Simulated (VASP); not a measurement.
Crystal: LiH.

```
CELL_PARAMETERS angstrom
0.00000 2.00299 2.00299
1.97636 0.00000 2.00299
1.97636 2.00299 0.00000
ATOMIC_POSITIONS crystal
Li 0.00000 0.00000 0.00000
H 0.50000 0.50000 0.50000
```

This cell differs from its parent crystal: uniaxial x strain -1.3%.

Base run:

- Program: VASP 6.6.1
- Functional: r2SCAN
- Potentials or basis: VASP PAW PBE potentials, release 64 (Li_sv, H)
- Cutoff: 520 eV
- k mesh: 10 × 10 × 10
- Occupations: gaussian, width 0.01 eV
- Spin: no spin polarisation

Its results: band gap on the k mesh 3.44 eV (least direct gap 3.54 eV).

Q: The run is repeated on the same cell with these changes: functional from r2SCAN to HSE06; k mesh from 10 × 10 × 10 to 8 × 8 × 8. What comes out?

A: Band gap on the k mesh 3.82 eV (least direct gap 3.94 eV).

Several settings changed at once.

A k mesh can miss the band edges.

Wall times with 2 atoms in the input: r2SCAN single point, 29 s; HSE06 single point, 4.4 min. They ran on one MPI rank of Intel Xeon 6975P-C (Granite Rapids). This isn't a like-for-like benchmark. The hosts were shared with other jobs, which can slow a run.
